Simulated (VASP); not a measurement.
# Ti14W (a cell with a defect) in VASP: notebook

Runs on Ti14W (a cell with a defect). Level: PBE. Tasks: single point.

All numbers are computed with VASP 6.6.1; they aren't measurements. Logs are shortened: lines on timing, memory, paths and dates and some standing lists are left out, and cuts for length are marked.

## Step 1: The cell of the first run

The cell holds a defect, 15 atoms: a = 5.879 Å, b = 5.879 Å, c = 9.297 Å, α = 90.00°, β = 90.00°, γ = 120.00°.

## Step 2: Single point, PBE

INCAR reads:

```
SYSTEM = Ti14W
PREC     = Accurate       ! precision mode
ENCUT    = 400            ! plane-wave cutoff, eV
EDIFF    = 1E-6           ! SCF threshold, eV
ISMEAR   = 1              ! smearing method
SIGMA    = 0.1            ! smearing width, eV
LREAL    = .False.        ! projectors in reciprocal space
LASPH    = .True.         ! aspherical terms in the spheres
NELM     = 120            ! most SCF steps
ALGO     = Normal         ! electronic algorithm
ISIF     = 2              ! what is computed and relaxed
LWAVE    = .False.        ! write WAVECAR
LCHARG   = .False.        ! write CHGCAR
GGA      = PE             ! functional
NBANDS   = 104            ! bands
GGA_COMPAT= .False.
```

KPOINTS reads:

```
Automatic mesh
0
Gamma
  4 4 2
  0 0 0
```

POSCAR reads:

```
Ti14W
1.0
    5.8787149800      0.0000000600      0.0000000000
   -2.9393575400      5.0911164800      0.0000000000
    0.0000000000      0.0000000000      9.2970418700
Ti W
14 1
Direct
    0.1668003392      0.3344563018      0.1304274001
    0.3351216040      0.1671216880      0.8794729672
    0.1764697161      0.8443747076      0.1291404316
    0.3232435908      0.6822725416      0.3812198600
    0.1589876127      0.8306893011      0.6256203942
    0.3326399708      0.6636098375      0.8736846745
    0.6583986497      0.3267921618      0.1283086617
    0.8136053917      0.1757779369      0.3806902292
    0.6728904457      0.3454238312      0.6254292582
    0.8383698603      0.1693514484      0.8732748667
    0.6622215707      0.8402145143      0.1173338805
    0.8195432957      0.6819488347      0.3759619510
    0.6798885854      0.8234847849      0.6227996045
    0.8391891065      0.6641977183      0.8799405353
    0.2946729531      0.2035435619      0.4137416023
```

Potentials or basis: VASP PAW PBE potentials, release 64 (Ti_sv, W_sv).

Launch:

```sh
cat potpaw_PBE.64/Ti_sv/POTCAR potpaw_PBE.64/W_sv/POTCAR > POTCAR
mpirun -np 1 vasp_std > vasp.out
```

OUTCAR:

```text
SYSTEM = Ti14W
   PREC = Accurate
   ENCUT = 400
   EDIFF = 1E-6
   ISMEAR = 1
   LREAL = .False.
   LASPH = .True.
   NELM = 120
   ISIF = 2
   GGA = PE

 ion  position               nearest neighbor table
   1  0.167  0.334  0.130-   2 2.89   3 2.91   7 2.91   6 2.92  10 2.92  15 2.95
   2  0.335  0.167  0.879-   7 2.84   3 2.84   1 2.89   5 2.92
   3  0.176  0.844  0.129-   4 2.82   7 2.83   2 2.84  11 2.87  14 2.88   1 2.91
   4  0.323  0.682  0.381-  15 2.75   5 2.77   3 2.82   8 2.89  13 2.90  12 2.92  15 3.17
   5  0.159  0.831  0.626-  15 2.75   4 2.77  13 2.80   9 2.86  14 2.87   6 2.89  12 2.90   2 2.92

   6  0.333  0.664  0.874-  11 2.82   5 2.89  14 2.90  10 2.91   1 2.92
   7  0.658  0.327  0.128-   8 2.82   3 2.83   2 2.84  11 2.87  14 2.88   1 2.91
   8  0.814  0.176  0.381-  15 2.77   9 2.77   7 2.82  13 2.89   4 2.89  15 3.15
   9  0.673  0.345  0.625-  15 2.77   8 2.77  13 2.79   5 2.86  14 2.87  12 2.89  10 2.89
  10  0.838  0.169  0.873-  11 2.82   9 2.89   6 2.91  14 2.91   1 2.92  13 2.92
  11  0.662  0.840  0.117-   6 2.82  10 2.82  14 2.85   3 2.87   7 2.87  12 2.89
  12  0.820  0.682  0.376-  13 2.70   9 2.89  11 2.89   5 2.90   4 2.92  15 2.96  15 2.98
  13  0.680  0.823  0.623-  12 2.70   9 2.79   5 2.80   8 2.89  14 2.89   4 2.90  10 2.92
  14  0.839  0.664  0.880-  11 2.85   9 2.87   5 2.87   7 2.88   3 2.88  13 2.89   6 2.90  10 2.91

  15  0.295  0.204  0.414-   4 2.75   5 2.75   8 2.77   9 2.77   1 2.95  12 2.96  12 2.98   8 3.15
                             4 3.17

  LATTYP: Found a hexagonal cell.
 ALAT       =     5.8787149800
 C/A-ratio  =     1.5814751866

  Lattice vectors:

 A1 = (   5.8787149800,   0.0000000600,   0.0000000000)
 A2 = (  -2.9393575400,   5.0911164800,   0.0000000000)
 A3 = (   0.0000000000,   0.0000000000,   9.2970418700)

Analysis of symmetry for initial positions (statically):
=====================================================================
 Subroutine PRICEL returns:
 Original cell was already a primitive cell.

 Routine SETGRP: Setting up the symmetry group for a
 hexagonal supercell.

 Subroutine GETGRP returns: Found  1 space group operations
 (whereof  1 operations were pure point group operations)
 out of a pool of 24 trial point group operations.

The static configuration has the point symmetry C_1 .

Analysis of symmetry for dynamics (positions and initial velocities):
=====================================================================
 Subroutine PRICEL returns:
 Original cell was already a primitive cell.

 Routine SETGRP: Setting up the symmetry group for a
 hexagonal supercell.
[... 145 lines left out ...]
     AMIX     =   0.40;   BMIX     =  1.00
     AMIX_MAG =   1.60;   BMIX_MAG =  1.00
  volume/ion in A,a.u.               =      18.55       125.18
  Fermi-wavevector in a.u.,A,eV,Ry     =   1.421080  2.685452 27.476538  2.019469
  Thomas-Fermi vector in A             =   2.541928
   LORBIT       =      0    0 simple, 1 ext, 2 COOP (PROOUT), +10 PAW based schemes
   GGA     = PE    functional components
   LHFCALC =     F    Hartree Fock is set to
   AEXX    =    0.0000 exact exchange contribution
   IVDW    =     0    specifies the selected vdW correction
   LEPSILON=     F    determine dielectric tensor
   LRPA    =     F    only Hartree local field effects (RPA)
 non-spin polarized calculation
 Methfessel and Paxton  Order N= 1 SIGMA  =   0.10
  energy-cutoff  :      400.00
  volume of cell :      278.25
 maximum number of plane-waves:      5107
 NGX is ok and might be reduce to    40
   NGX = 19   NGY = 19   NGZ = 31

 number of electron     182.0000002 magnetization

 Free energy of the ion-electron system (eV)
  ---------------------------------------------------
  ext. energy  EPLUGINS =         0.00000000
  ---------------------------------------------------
  free energy    TOTEN  =      -119.50970996 eV

  energy without entropy =     -119.51417547  energy(sigma->0) =     -119.51119846

 E-fermi :   7.5943     XC(G=0): -11.2415

 val. band max:        7.5934932223   @ k =   0.5000   0.2500   0.0000
 cond. band min:       7.5943649731   @ k =  -0.2500   0.5000   0.0000
 fundamental gap:      0.0008717508
 Fermi energy:         7.5943184851

 k-point     1 :       0.0000    0.0000    0.0000
  band No.  band energies     occupation
      1     -66.0931      2.00000
      2     -49.2348      2.00000
      3     -49.1802      2.00000
      4     -49.1498      2.00000
      5     -49.1361      2.00000
      6     -49.1175      2.00000
[... 2109 lines left out ...]
    102       8.3181     -0.00000
    103       8.4124     -0.00000
 [bands above 103 left out]

------------------------ aborting loop because EDIFF is reached ----------------------------------------

  FORCE on cell =-STRESS in cart. coord.  units (eV):
  Direction    XX          YY          ZZ          XY          YZ          ZX
  --------------------------------------------------------------------------------------
  -------------------------------------------------------------------------------------
  Total       -7.6820972     -9.3561515     -9.0728198     -1.7225143      0.0386732     -0.0259917
  in kB      -44.2333827    -53.8725584    -52.2411396     -9.9182074      0.2226799     -0.1496596
  external PRESSURE =     -50.1156935 kB  Pullay stress =       0.0000000 kB

 VOLUME and BASIS-vectors are now :
 -----------------------------------------------------------------------------
  energy-cutoff  :      400.00
  volume of cell :      278.25
      direct lattice vectors                 reciprocal lattice vectors
     5.878714980  0.000000060  0.000000000     0.170105201  0.098210286  0.000000000
    -2.939357540  5.091116480  0.000000000    -0.000000002  0.196420569  0.000000000
     0.000000000  0.000000000  9.297041870     0.000000000  0.000000000  0.107561095

 POSITION                                       TOTAL-FORCE (eV/Angst)
 -----------------------------------------------------------------------------------
     -0.00251      1.70276      1.21259         0.019782     -0.003356      0.111812
      1.47885      0.85084      8.17650        -0.028949      0.019059      0.081469
     -1.44450      4.29881      1.20062         0.037181      0.019743      0.074824
     -0.10519      3.47353      3.54422        -0.061589      0.006134      0.102267
     -1.50705      4.22914      5.81642        -0.127593      0.076251      0.055326
      0.00491      3.37851      8.12268        -0.024647      0.017398      0.033997
      2.90998      1.66374      1.19289        -0.000295     -0.048602      0.075343
      4.26628      0.89491      3.53929        -0.021257      0.049214      0.103726
      2.94041      1.75859      5.81464        -0.145314      0.061984      0.054618
      4.43075      0.86219      8.11887        -0.026778      0.022243      0.036366
      1.42332      4.27763      1.09086         0.010646     -0.004815      0.035102
      2.81337      3.47188      3.49533         0.034487     -0.026198      0.028350
      1.57636      4.19246      5.79019        -0.082774      0.052432      0.055001
      2.98104      3.38151      8.18084        -0.032956      0.014450      0.012220
      1.13401      1.03626      3.84657         0.450054     -0.255936     -0.860421
 -----------------------------------------------------------------------------------
    total drift:                                0.000179     -0.000156      0.003078

  FREE ENERGIE OF THE ION-ELECTRON SYSTEM (eV)
  ---------------------------------------------------
  free  energy   TOTEN  =      -119.5097099597 eV

  energy  without entropy=     -119.5141754660  energy(sigma->0) =     -119.51119846
```

Run time: 17 min. Hardware: 1 thread of Intel Xeon Platinum 8488C (Sapphire Rapids), shared host; peak memory 0.46 GiB.

What came out:

```yaml
Free_energy: -119.5097 eV
Pressure: -5.0 GPa
Largest_force: 1.004 eV/Å
Band_gap_on_the_k_mesh: zero (bands 91 and 92 overlap by 0.60 eV)
```

Forces on the atoms (eV/Å):
```
Ti   0.020 -0.003  0.112
Ti  -0.029  0.019  0.081
Ti   0.037  0.020  0.075
Ti  -0.062  0.006  0.102
Ti  -0.128  0.076  0.055
Ti  -0.025  0.017  0.034
Ti   0.000 -0.049  0.075
Ti  -0.021  0.049  0.104
Ti  -0.145  0.062  0.055
Ti  -0.027  0.022  0.036
Ti   0.011 -0.005  0.035
Ti   0.034 -0.026  0.028
Ti  -0.083  0.052  0.055
Ti  -0.033  0.014  0.012
W    0.450 -0.256 -0.860
```

Stress tensor (GPa, compression positive):
```
-4.42 -0.99 -0.01
-0.99 -5.39  0.02
-0.01  0.02 -5.22
```

Caveat: spin-orbit coupling is left out, which moves the levels of the heavy elements.

## Step 3: Single point, PBE

INCAR reads:

```
SYSTEM = Ti14W
PREC     = Accurate       ! precision mode
ENCUT    = 400            ! plane-wave cutoff, eV
EDIFF    = 1E-6           ! SCF threshold, eV
ISMEAR   = 1              ! smearing method
SIGMA    = 0.1            ! smearing width, eV
LREAL    = .FALSE.        ! projectors in reciprocal space
LASPH    = .TRUE.         ! aspherical terms in the spheres
NELM     = 120            ! most SCF steps
ALGO     = Normal         ! electronic algorithm
ISIF     = 2              ! what is computed and relaxed
LWAVE    = .FALSE.        ! write WAVECAR
LCHARG   = .FALSE.        ! write CHGCAR
GGA      = PE             ! functional
NBANDS   = 104            ! bands
GGA_COMPAT= .FALSE.
```

KPOINTS reads:

```
Automatic mesh
0
G
  4 4 2
  0 0 0
```

POSCAR reads:

```
Ti14W
1.0
    5.8787149800      0.0000000600      0.0000000000
   -2.9393575400      5.0911164800      0.0000000000
    0.0000000000      0.0000000000      9.2970418700
Ti W
14 1
Direct
    0.1592205902      0.3443631662      0.1201559610
    0.3287499279      0.1771489582      0.8694299878
    0.1632318198      0.8488254015      0.1262761872
    0.3373779830      0.6810284136      0.3737302734
    0.1705576739      0.8249493026      0.6188328589
    0.3201444615      0.6672880092      0.8707310468
    0.6569774126      0.3433753613      0.1257930228
    0.8204164439      0.1677160509      0.3736235728
    0.6784556060      0.3348803678      0.6188880378
    0.8369715174      0.1854092228      0.8705662632
    0.6565662538      0.8488813755      0.1195740554
    0.8176840590      0.6907555474      0.3764972826
    0.6764668358      0.8294485062      0.6234721841
    0.8346168197      0.6725365572      0.8826084807
    0.1992824386      0.3019029311      0.5819623140
```

Potentials or basis: VASP PAW PBE potentials, release 64 (Ti_sv, W_sv).

Launch:

```sh
cat potpaw_PBE.64/Ti_sv/POTCAR potpaw_PBE.64/W_sv/POTCAR > POTCAR
mpirun -np 1 vasp_std > vasp.out
```

It took 35 min on 1 thread of Intel Xeon 8259CL, shared host; peak memory 0.47 GiB.

The run converged. Its results:

| Property | Result |
| --- | --- |
| Free energy | -119.4623 eV |
| Pressure | -5.0 GPa |
| Largest force | 1.027 eV/Å |
| Band gap on the k mesh | zero (bands 91 and 92 overlap by 0.59 eV) |

Forces on the atoms (eV/Å):
```
Ti   0.036 -0.013 -0.075
Ti  -0.026  0.008 -0.115
Ti   0.036 -0.018 -0.043
Ti   0.121 -0.075 -0.054
Ti   0.068 -0.014 -0.114
Ti  -0.050 -0.020 -0.070
Ti   0.031 -0.025 -0.036
Ti   0.134 -0.063 -0.051
Ti   0.034 -0.056 -0.116
Ti  -0.001  0.059 -0.071
Ti   0.029 -0.016 -0.019
Ti   0.068 -0.046 -0.032
Ti  -0.027  0.011 -0.045
Ti   0.000 -0.004 -0.042
W   -0.451  0.271  0.881
```

Stress tensor (GPa, compression positive):
```
-4.40 -0.94  0.09
-0.94 -5.48 -0.05
 0.09 -0.05 -5.22
```

Levels at points of the mesh, in eV from the Fermi level:
| k point | band 89 | band 90 | band 91 | band 92 | band 93 | band 94 | band 95 | band 96 |
| --- | --- | --- | --- | --- | --- | --- | --- | --- |
| (0.00, 0.00, 0.00) | 0.01 | 0.17 | 0.36 | 0.42 | 0.54 | 0.62 | 0.63 | 0.78 |
| (0.50, 0.00, 0.00) | -0.26 | -0.23 | -0.21 | -0.06 | -0.02 | 0.10 | 0.19 | 0.23 |
| (0.00, 0.50, 0.00) | -0.26 | -0.24 | -0.21 | -0.05 | -0.03 | 0.10 | 0.19 | 0.23 |
| (0.50, 0.50, 0.00) | -0.27 | -0.23 | -0.10 | 0.00 | 0.05 | 0.07 | 0.16 | 0.23 |
| (0.00, 0.00, 0.50) | -0.04 | 0.42 | 0.44 | 0.54 | 0.62 | 0.66 | 0.70 | 0.78 |
| (0.50, 0.00, 0.50) | -0.31 | -0.25 | -0.16 | -0.10 | 0.11 | 0.19 | 0.32 | 0.34 |
| (0.00, 0.50, 0.50) | -0.32 | -0.25 | -0.15 | -0.10 | 0.10 | 0.20 | 0.32 | 0.34 |
| (0.50, 0.50, 0.50) | -0.33 | -0.11 | -0.07 | 0.04 | 0.15 | 0.20 | 0.27 | 0.36 |

Caveat: spin-orbit coupling is left out, which moves the levels of the heavy elements.
